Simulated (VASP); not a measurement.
# PtSe2 in VASP: a series of runs

Runs on PtSe2. Level: PBE+D3(BJ). Tasks: single point.

All numbers are computed with VASP 6.6.1; they aren't measurements. Logs are shortened: lines on timing, memory, paths and dates and some standing lists are left out, and cuts for length are marked.

### Step 1. The cell of the first run

The cell holds a slab with vacuum, 6 atoms: a = 3.706 Å, b = 3.706 Å, c = 22.800 Å, α = 90.00°, β = 90.00°, γ = 120.00°.

### Step 2. Single point, PBE+D3(BJ)

The input, INCAR:

```
  PREC = Accurate
  ENCUT = 400
  EDIFF = 1E-6
  ISMEAR = 0
  SIGMA = 0.05
  LREAL = False
  LASPH = True
  NELM = 120
  ALGO = Normal
  ISIF = 2
  LWAVE = False
  LCHARG = False
  LDIPOL = True
  IDIPOL = 3
  DIPOL = 0.5 0.5 0.387
  GGA = PE
  IVDW = 12
  NBANDS = 31
  GGA_COMPAT = False
  NELMDL = -8
```

The input, KPOINTS:

```
regular mesh
0
Gamma
  9 9 1
```

The input, POSCAR:

```
PtSe2
1.0
    3.7062873805      0.0000000000      0.0000000000
   -1.8531436902      3.2097390252      0.0000000000
    0.0000000000      0.0000000000     22.7998505344
Pt Se
2 4
Direct
    0.0000000000      0.0000000000      0.2554824921
    1.0000000000      1.0000000000      0.5177616355
    0.3333333333      0.6666666667      0.3135952693
    0.6666666667      0.3333333333      0.1973697149
    0.6666666667      0.3333333333      0.5758744126
    0.3333333333      0.6666666667      0.4596488583
```

Potentials or basis: VASP PAW PBE potentials, release 64 (Pt, Se).

Started as:

```bash
cat potpaw_PBE.64/Pt/POTCAR potpaw_PBE.64/Se/POTCAR > POTCAR
mpirun -np 1 vasp_std > vasp.out
```

OUTCAR:

```text
PREC = Accurate
   ENCUT = 400
   EDIFF = 1E-6
   ISMEAR = 0
   LREAL = False
   LASPH = True
   NELM = 120
   ISIF = 2
   GGA = PE
   IVDW = 12
   NELMDL = -8
 IVDW          = 12

 ion  position               nearest neighbor table
   1  0.000  0.000  0.255-   3 2.52   4 2.52   3 2.52   4 2.52   4 2.52   3 2.52
   2  0.000  0.000  0.518-   5 2.52   5 2.52   5 2.52   6 2.52   6 2.52   6 2.52
   3  0.333  0.667  0.314-   1 2.52   1 2.52   1 2.52
   4  0.667  0.333  0.197-   1 2.52   1 2.52   1 2.52
   5  0.667  0.333  0.576-   2 2.52   2 2.52   2 2.52
   6  0.333  0.667  0.460-   2 2.52   2 2.52   2 2.52

  LATTYP: Found a hexagonal cell.
 ALAT       =     3.7062873805
 C/A-ratio  =     6.1516682852

  Lattice vectors:

 A1 = (   3.7062873805,   0.0000000000,   0.0000000000)
 A2 = (  -1.8531436902,   3.2097390252,   0.0000000000)
 A3 = (   0.0000000000,   0.0000000000,  22.7998505344)

Analysis of symmetry for initial positions (statically):
=====================================================================
 Subroutine PRICEL returns:
 Original cell was already a primitive cell.

 Routine SETGRP: Setting up the symmetry group for a
 hexagonal supercell.

 Subroutine GETGRP returns: Found 12 space group operations
 (whereof  6 operations were pure point group operations)
 out of a pool of 24 trial point group operations.

The static configuration has the point symmetry C_3v.
 The point group associated with its full space group is D_3h.

Analysis of symmetry for dynamics (positions and initial velocities):
=====================================================================
 Subroutine PRICEL returns:
 Original cell was already a primitive cell.

 Routine SETGRP: Setting up the symmetry group for a
 hexagonal supercell.

 Subroutine GETGRP returns: Found 12 space group operations
 (whereof  6 operations were pure point group operations)
 out of a pool of 24 trial point group operations.

The dynamic configuration has the point symmetry C_3v.
 The point group associated with its full space group is D_3h.

 Subroutine INISYM returns: Found 12 space group operations
 (whereof  6 operations are pure point group operations),
 and found     1 'primitive' translations

----------------------------------------------------------------------------------------

                                     Primitive cell

  volume of cell :     271.2319

  direct lattice vectors                    reciprocal lattice vectors
     3.706287381  0.000000000  0.000000000     0.269811781  0.155775905  0.000000000
    -1.853143690  3.209739025  0.000000000     0.000000000  0.311551809  0.000000000
     0.000000000  0.000000000 22.799850534     0.000000000  0.000000000  0.043859937

  length of vectors
     3.706287381  3.706287380 22.799850534     0.311551809  0.311551809  0.043859937

  position of ions in fractional coordinates (direct lattice)
     0.000000000  0.000000000  0.255482492
     0.000000000  0.000000000  0.517761636
     0.333333333  0.666666667  0.313595269
     0.666666667  0.333333333  0.197369715
     0.666666667  0.333333333  0.575874413
     0.333333333  0.666666667  0.459648858

  ion indices of the primitive-cell ions
   primitive index   ion index
                 1           1
                 2           2
                 3           3
                 4           4
                 5           5
                 6           6

----------------------------------------------------------------------------------------

 KPOINTS: regular mesh

Automatic generation of k-mesh.
 Grid dimensions read from file:
 generate k-points for:    9    9    1

 Generating k-lattice:

  Cartesian coordinates                     Fractional coordinates (reciprocal lattice)
     0.029979087  0.017308434  0.000000000     0.111111111  0.000000000  0.000000000
     0.000000000  0.034616868  0.000000000     0.000000000  0.111111111  0.000000000
     0.000000000  0.000000000  0.043859937     0.000000000  0.000000000  1.000000000

  Length of vectors
     0.034616868  0.034616868  0.043859937

  Shift w.r.t. Gamma in fractional coordinates (k-lattice)
     0.000000000  0.000000000  0.000000000

 Subroutine IBZKPT returns following result:
 ===========================================

 Found     12 irreducible k-points:

 Following reciprocal coordinates:
            Coordinates               Weight
  0.000000  0.000000  0.000000      1.000000
  0.111111  0.000000  0.000000      6.000000
  0.222222  0.000000  0.000000      6.000000
  0.333333  0.000000  0.000000      6.000000
  0.444444  0.000000  0.000000      6.000000
  0.111111  0.111111  0.000000      6.000000
  0.222222  0.111111  0.000000     12.000000
  0.333333  0.111111  0.000000     12.000000
  0.444444  0.111111  0.000000      6.000000
  0.222222  0.222222  0.000000      6.000000
  0.333333  0.222222  0.000000     12.000000
  0.333333  0.333333  0.000000      2.000000
   k-points           NKPTS =     12   k-points in BZ     NKDIM =     12   number of bands    NBANDS=     31
   number of dos      NEDOS =    301   number of ions     NIONS =      6
   total plane-waves  NPLWV =  86400
   dimension x,y,z NGX =    24 NGY =   24 NGZ =  150
   dimension x,y,z NGXF=    48 NGYF=   48 NGZF=  300
   ions per type =               2   4
   NGX,Y,Z   is equivalent  to a cutoff of  10.77, 10.77, 10.94 a.u.
   NGXF,Y,Z  is equivalent  to a cutoff of  21.53, 21.53, 21.87 a.u.
 SYSTEM =  unknown system
   PREC   = accura    normal or accurate (medium, high low for compatibility)
   ISTART =      0    job   : 0-new  1-cont  2-samecut
   ICHARG =      2    charge: 1-file 2-atom 10-const
   ISPIN  =      1    spin polarized calculation?
   LNONCOLLINEAR =      F non collinear calculations
   LSORBIT =      F    spin-orbit coupling
   LASPH  =      T    aspherical Exc in radial PAW
   ENCUT  =  400.0 eV  29.40 Ry    5.42 a.u.   6.04  6.04 37.18*2*pi/ulx,y,z
   NELM   =    120;   NELMIN=  2; NELMDL= -8     # of ELM steps
   EDIFF  = 0.1E-05   stopping-criterion for ELM
   LREAL  =      F    real-space projection
[... 7 lines left out ...]
   TEBEG  =    0.0;   TEEND  =   0.0 temperature during run
   PSTRESS=    0.0 pullay stress
   NELECT =      44.0000    total number of electrons
   NUPDOWN=      -1.0000    fix difference up-down
   EMIN   =  10.00;   EMAX   =-10.00  energy-range for DOS
   EFERMI =   0.00;   METHOD = LEGACY
   ISMEAR =     0;   SIGMA  =   0.05  broadening in eV -4-tet -1-fermi 0-gaus
   EFERMI_NEDOS =   21; number of points for ismear=-14 and -15
   IALGO  =     38    algorithm
   IMIX   =      4    mixing-type and parameters
     AMIX     =   0.40;   BMIX     =  1.00
     AMIX_MAG =   1.60;   BMIX_MAG =  1.00
  volume/ion in A,a.u.               =      45.21       305.06
  Fermi-wavevector in a.u.,A,eV,Ry     =   0.892851  1.687243 10.846322  0.797182
  Thomas-Fermi vector in A             =   2.014853
   LORBIT       =      0    0 simple, 1 ext, 2 COOP (PROOUT), +10 PAW based schemes
   GGA     = PE    functional components
   LHFCALC =     F    Hartree Fock is set to
   AEXX    =    0.0000 exact exchange contribution
   IVDW    =    12    specifies the selected vdW correction
   LEPSILON=     F    determine dielectric tensor
   LRPA    =     F    only Hartree local field effects (RPA)
 non-spin polarized calculation
 Gauss-broadening in eV      SIGMA  =   0.05
  energy-cutoff  :      400.00
  volume of cell :      271.23
 maximum number of plane-waves:      4986
   NGX = 13   NGY = 13   NGZ = 75

 dipolmoment           0.000000      0.000000     -0.000000 electrons x Angstroem

 number of electron      43.9999993 magnetization

 dipolmoment           0.000000      0.000000      0.000000 electrons x Angstroem

 Free energy of the ion-electron system (eV)
  ---------------------------------------------------
  ext. energy  EPLUGINS =         0.00000000
  ---------------------------------------------------
  free energy    TOTEN  =       -28.46248691 eV

  energy without entropy =      -28.46248691  energy(sigma->0) =      -28.46248691

 E-fermi :   0.1041     XC(G=0):  -5.4788

 val. band max:       -0.1631008046   @ k =   0.1111   0.1111   0.0000
 cond. band min:       0.4990864267   @ k =   0.2222   0.0000   0.0000
 fundamental gap:      0.6621872313
 Fermi energy:         0.1041433405

 k-point     1 :       0.0000    0.0000    0.0000
  band No.  band energies     occupation
      1     -14.7858      2.00000
      2     -14.6893      2.00000
      3     -13.0693      2.00000
      4     -12.8845      2.00000
      5      -6.1104      2.00000
      6      -5.7698      2.00000
[... 23 lines left out ...]
     30       4.9071      0.00000
     31       5.0539      0.00000

 k-point     2 :       0.1111    0.0000    0.0000
  band No.  band energies     occupation
      1     -14.6547      2.00000
      2     -14.5562      2.00000
      3     -13.0701      2.00000
      4     -12.8936      2.00000
      5      -6.0120      2.00000
      6      -5.7823      2.00000
[... 23 lines left out ...]
     30       5.4088      0.00000
     31       5.7491      0.00000

 k-point     3 :       0.2222    0.0000    0.0000
  band No.  band energies     occupation
      1     -14.2927      2.00000
      2     -14.1883      2.00000
      3     -13.0755      2.00000
      4     -12.9200      2.00000
      5      -5.9513      2.00000
      6      -5.7600      2.00000
[... 295 lines left out ...]
     30       7.1292      0.00000
     31       7.2035      0.00000

 k-point    12 :       0.3333    0.3333    0.0000
  band No.  band energies     occupation
      1     -13.2190      2.00000
      2     -13.0434      2.00000
      3     -13.0434      2.00000
      4     -12.9841      2.00000
      5      -6.0092      2.00000
      6      -5.9292      2.00000
[... 23 lines left out ...]
     30       7.3048      0.00000
     31       7.8469      0.00000

------------------------ aborting loop because EDIFF is reached ----------------------------------------

 vacuum level on the upper side and lower side of the slab       (xc-potential included)        -0.152        -0.152

 Edisp (eV)   -2.09334

 E8    (eV) :    -0.9269

  FORCE on cell =-STRESS in cart. coord.  units (eV):
  Direction    XX          YY          ZZ          XY          YZ          ZX
  --------------------------------------------------------------------------------------
  -------------------------------------------------------------------------------------
  Total       0.05713     0.05713     0.56751     0.00000     0.00000     0.00000
  in kB       0.33744     0.33744     3.35229     0.00000     0.00000     0.00000
  external pressure =        1.34 kB  Pullay stress =        0.00 kB

 VOLUME and BASIS-vectors are now :
 -----------------------------------------------------------------------------
  energy-cutoff  :      400.00
  volume of cell :      271.23
      direct lattice vectors                 reciprocal lattice vectors
     3.706287381  0.000000000  0.000000000     0.269811781  0.155775905  0.000000000
    -1.853143690  3.209739025  0.000000000     0.000000000  0.311551809  0.000000000
     0.000000000  0.000000000 22.799850534     0.000000000  0.000000000  0.043859937

 POSITION                                       TOTAL-FORCE (eV/Angst)
 -----------------------------------------------------------------------------------
      0.00000      0.00000      5.82496         0.000000      0.000000      0.022216
      0.00000      0.00000     11.80489        -0.000000      0.000000     -0.022216
     -0.00000      2.13983      7.14993        -0.000000      0.000000     -0.172730
      1.85314      1.06991      4.50000         0.000000     -0.000000     -0.023049
      1.85314      1.06991     13.12985         0.000000     -0.000000      0.023049
     -0.00000      2.13983     10.47993        -0.000000     -0.000000      0.172730
 -----------------------------------------------------------------------------------
    total drift:                               -0.000000      0.000000      0.000011

  FREE ENERGIE OF THE ION-ELECTRON SYSTEM (eV)
  ---------------------------------------------------
  free  energy   TOTEN  =       -30.5558270047 eV

  energy  without entropy=      -30.5558270047  energy(sigma->0) =      -30.55582700

 vacuum level on the upper side and lower side of the slab         4.889         4.889
```

It took 1.9 min on 1 thread of Intel Xeon 8481C, shared host; peak memory 0.3 GiB.

Results:

* Free energy: -30.5558 eV
* Largest force: 0.173 eV/Å
* Band gap on the k mesh: 0.66 eV (least direct gap 0.88 eV)
* Dispersion energy per atom: -0.349 eV

Forces in eV/Å, atoms in the order of the input:
```
Pt   0.000  0.000  0.022
Pt   0.000  0.000 -0.022
Se   0.000  0.000 -0.173
Se   0.000  0.000 -0.023
Se   0.000  0.000  0.023
Se   0.000  0.000  0.173
```

Levels at points of the mesh, in eV from the valence-band top:
| k point | band 20 | band 21 | band 22 | band 23 | band 24 | band 25 |
| --- | --- | --- | --- | --- | --- | --- |
| (0.00, 0.00, 0.00) | -0.47 | -0.47 | -0.44 | 2.35 | 2.35 | 2.52 |

Caveat: spin-orbit coupling is left out, which moves the levels of the heavy elements.

### Step 3. Single point, PBE+D3(BJ)

The input, INCAR:

```
ALGO = Normal
DIPOL = 0.5 0.5 0.415
EDIFF = 1E-6
ENCUT = 400
GGA = PE
GGA_COMPAT = False
IDIPOL = 3
ISIF = 2
ISMEAR = 0
IVDW = 12
LASPH = True
LCHARG = False
LDIPOL = True
LREAL = False
LWAVE = False
NBANDS = 31
NELM = 120
NELMDL = -8
PREC = Accurate
SIGMA = 0.05
```

The input, KPOINTS:

```
k-points
0
Gamma
  9 9 1
```

The input, POSCAR:

```
PtSe2
1.0
    3.7062873805      0.0000000000      0.0000000000
   -1.8531436902      3.2097390252      0.0000000000
    0.0000000000      0.0000000000     22.7998505344
Pt Se
2 4
Direct
    0.0000000000      0.0000000000      0.2554824921
    1.0000000000      1.0000000000      0.5739023544
    0.3333333333      0.6666666667      0.3135952693
    0.6666666667      0.3333333333      0.1973697149
    0.6666666667      0.3333333333      0.6320151315
    0.3333333333      0.6666666667      0.5157895772
```

Potentials or basis: VASP PAW PBE potentials, release 64 (Pt, Se).

Started as:

```bash
cat potpaw_PBE.64/Pt/POTCAR potpaw_PBE.64/Se/POTCAR > POTCAR
mpirun -np 1 vasp_std > vasp.out
```

Wall time 89 s (1 thread of Intel Xeon 8481C, shared host); peak memory 0.3 GiB.

The run converged. Its results:

| Property | Result |
| --- | --- |
| Free energy | -30.4984 eV |
| Largest force | 0.055 eV/Å |
| Band gap on the k mesh | 1.28 eV (least direct gap 1.43 eV) |
| Dispersion energy per atom | -0.320 eV |

Forces in eV/Å, atoms in the order of the input:
```
Pt   0.000  0.000  0.025
Pt   0.000  0.000 -0.025
Se   0.000  0.000  0.055
Se   0.000  0.000  0.004
Se   0.000  0.000 -0.004
Se   0.000  0.000 -0.055
```

Levels at points of the mesh, in eV from the valence-band top:
| k point | band 19 | band 20 | band 21 | band 22 | band 23 | band 24 | band 25 | band 26 |
| --- | --- | --- | --- | --- | --- | --- | --- | --- |
| (0.00, 0.00, 0.00) | -0.01 | -0.01 | 0.00 | 0.00 | 2.95 | 2.95 | 2.96 | 2.96 |

Caveat: spin-orbit coupling is left out, which moves the levels of the heavy elements.

### Step 4. Single point, PBE+D3(BJ)

The input, INCAR:

```
PREC     = Accurate       # precision mode
ENCUT    = 400            # plane-wave cutoff, eV
EDIFF    = 1E-6           # SCF threshold, eV
ISMEAR   = 0              # smearing method
SIGMA    = 0.05           # smearing width, eV
LREAL    = False          # projectors in reciprocal space
LASPH    = True           # aspherical terms in the spheres
NELM     = 120            # most SCF steps
ALGO     = Normal         # electronic algorithm
ISIF     = 2              # what is computed and relaxed
LWAVE    = False          # write WAVECAR
LCHARG   = False          # write CHGCAR
LDIPOL   = True         
IDIPOL   = 3            
DIPOL    = 0.5 0.5 0.381
GGA      = PE             # functional
IVDW     = 12             # dispersion correction
NBANDS   = 31             # bands
GGA_COMPAT= False        
NELMDL   = -8
```

The input, KPOINTS:

```
regular mesh
0
Gamma
  9 9 1
```

The input, POSCAR:

```
PtSe2
1.0
    3.7062873805      0.0000000000      0.0000000000
   -1.8531436902      3.2097390252      0.0000000000
    0.0000000000      0.0000000000     22.7998505344
Pt Se
2 4
Direct
    0.0000000000      0.0000000000      0.2554824921
    1.0000000000      1.0000000000      0.5067966513
    0.3333333333      0.6666666667      0.3135952693
    0.6666666667      0.3333333333      0.1973697149
    0.6666666667      0.3333333333      0.5649094285
    0.3333333333      0.6666666667      0.4486838741
```

Started as:

```bash
cat potpaw_PBE.64/Pt/POTCAR potpaw_PBE.64/Se/POTCAR > POTCAR
mpirun -np 1 vasp_std > vasp.out
```

Wall time 1.8 min (1 thread of Intel Xeon 8481C, shared host); peak memory 0.3 GiB.

The run converged. Its results:

| Quantity | Value |
| --- | --- |
| Free energy | -30.4745 eV |
| Largest force | 0.452 eV/Å |
| Band gap on the k mesh | 0.37 eV (least direct gap 0.65 eV) |
| Dispersion energy per atom | -0.357 eV |

Forces in eV/Å, atoms in the order of the input:
```
Pt   0.000  0.000 -0.015
Pt   0.000  0.000  0.015
Se   0.000  0.000 -0.452
Se   0.000  0.000 -0.048
Se   0.000  0.000  0.048
Se   0.000  0.000  0.452
```

Levels at points of the mesh, in eV from the valence-band top:
| k point | band 20 | band 21 | band 22 | band 23 | band 24 | band 25 |
| --- | --- | --- | --- | --- | --- | --- |
| (0.00, 0.00, 0.00) | -0.70 | -0.70 | -0.42 | 2.04 | 2.04 | 2.31 |

Caveat: spin-orbit coupling is left out, which moves the levels of the heavy elements.

### Step 5. Summary

```csv
cell,gap on the mesh (eV),largest force (eV/Å)
"as given, atomic positions A",0.66,0.17
"as given, atomic positions B",1.28,0.05
"as given, atomic positions C",0.37,0.45
```

Alike in all rows: task single point; level PBE+D3(BJ); potentials or basis VASP PAW PBE potentials, release 64 (Pt, Se); no spin polarisation; k mesh 9 × 9 × 1; cutoff (eV) 400; smearing gaussian 0.05 eV.

Caveats: spin-orbit coupling is left out, which moves the levels of the heavy elements.

Absolute energies hang on the potentials; compare differences alone.
